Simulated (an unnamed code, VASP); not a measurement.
# Two plane-wave programs on BiCl

The input POSCAR:

```
BiCl
1.0
    0.0000000000      4.6616610000      0.0000000000
    4.6616610000      0.0000000000      0.0000000000
    2.3308300000      2.3308300000     -5.6784660000
Bi Cl
2 2
Direct
    0.1100000000      0.1100000000      0.7800000000
    0.8900000000      0.8900000000      0.2200000000
    0.3600000000      0.3600000000      0.2800000000
    0.6400000000      0.6400000000      0.7200000000
```

Contents of INCAR.step1:

```
SYSTEM = BiCl
ALGO     = Normal         ! electronic algorithm
EDIFF    = 1E-5           ! SCF threshold, eV
ENCUT    = 550            ! plane-wave cutoff, eV
GGA      = PE             ! functional
GGA_COMPAT= .FALSE.      
ISMEAR   = -1             ! smearing method
LASPH    = .TRUE.         ! aspherical terms in the spheres
LCHARG   = .FALSE.        ! write CHGCAR
LREAL    = .FALSE.        ! projectors in reciprocal space
LWAVE    = .TRUE.         ! write WAVECAR
NBANDS   = 30             ! bands
NELM     = 120            ! most SCF steps
PREC     = Accurate       ! precision mode
SIGMA    = 0.1            ! smearing width, eV
```

Contents of INCAR.step2:

```
SYSTEM = BiCl
ALGO     = Normal         ! electronic algorithm
EDIFF    = 1E-6           ! SCF threshold, eV
ENCUT    = 550            ! plane-wave cutoff, eV
GGA_COMPAT= .FALSE.      
ISIF     = 2              ! what is computed and relaxed
ISMEAR   = -1             ! smearing method
ISTART   = 1            
LASPH    = .TRUE.         ! aspherical terms in the spheres
LCHARG   = .FALSE.        ! write CHGCAR
LMIXTAU  = .TRUE.       
LREAL    = .FALSE.        ! projectors in reciprocal space
LWAVE    = .FALSE.        ! write WAVECAR
METAGGA  = R2SCAN         ! meta-GGA
NBANDS   = 30             ! bands
NELM     = 120            ! most SCF steps
PREC     = Accurate       ! precision mode
SIGMA    = 0.1            ! smearing width, eV
```

File KPOINTS:

```
k-points
0
G
  8 8 8
  0 0 0
```

Input for the unnamed code:

```yaml
crystal:
  lattice:
    - [0.0, 4.661661, 0.0]
    - [4.661661, 0.0, 0.0]
    - [2.33083, 2.33083, -5.678466]
  atoms:
    - { symbol: Bi, position: [0.11, 0.11, 0.78] }
    - { symbol: Bi, position: [0.89, 0.89, 0.22] }
    - { symbol: Cl, position: [0.36, 0.36, 0.28] }
    - { symbol: Cl, position: [0.64, 0.64, 0.72] }
  symmetry: { tolerance: 0.0003 }
kpoints:
  mp_grid: { grid: [8, 8, 8], shift: [0, 0, 0] }
  band_path:
    path:
      - [0.0, 0.0, 0.0]
      - [0.5, 0.5, 0.5]
      - [0.5, 0.5, 0.25]
      - [0.0, 0.5, 0.0]
      - [0.0, 0.0, 0.0]
      - [0.0, 0.0, -0.5]
      - [0.0, 0.41575787, -0.29212106]
      - [0.0, 0.58424213, 0.29212106]
      - [0.0, 0.0, 0.0]
      - [0.5, 0.5, 0.5]
      - [0.41575787, 0.58424213, 0.5]
    npoints: 6
magnetization:
  spin_polarized: false
scf:
  occupations: { method: fermi_dirac }
  lower_state_search: "off"
  max_iter: 200
hamiltonian:
  pseudopotentials: { kind: paw }
  xc: r2scan
basis:
  ecutwfc: 500
  fft_grid_basis: typed
output:
  forces: true
  stress: true
  eigenvalues: true
  bader: true
  populations: true
  elf: true
  write_potential: true
  volumetric_format: npy
  dos:
    e_range: [-12, 8]
    de: 0.05
    projected: { site_lists: { Bi: [Bi], Cl: [Cl] } }
checkpoint:
  read: saved_state
```

Alike in both runs: task single point; functional r2SCAN; k mesh 8 × 8 × 8; no spin polarisation.

```csv
,VASP,unnamed code
version,VASP 6.6.1,unnamed code
potentials or method,"VASP PAW PBE potentials, release 64 (Bi_d, Cl), cutoff 550 eV",PAW plane waves
occupations,"fermi-dirac, width 0.1 eV",fermi-dirac
valence electrons in the cell,44,44
```

The unnamed code gave:

```
pressure (GPa)                                                : 5.9
traceless stress, the component that is largest in VASP (GPa) : 11.68
rms of the force components (eV/Å)                            : 1.561
```

Task: Estimate VASP's values.

Result: Pressure (GPa): 5.8; traceless stress, the component that is largest in VASP (GPa): 11.64; rms of the force components (eV/Å): 1.554.

VASP's potentials were made for PBE, not for r2SCAN. Atom by atom the forces differ by 0.007 eV/Å (rms over components).

Neither program's run includes spin-orbit coupling.
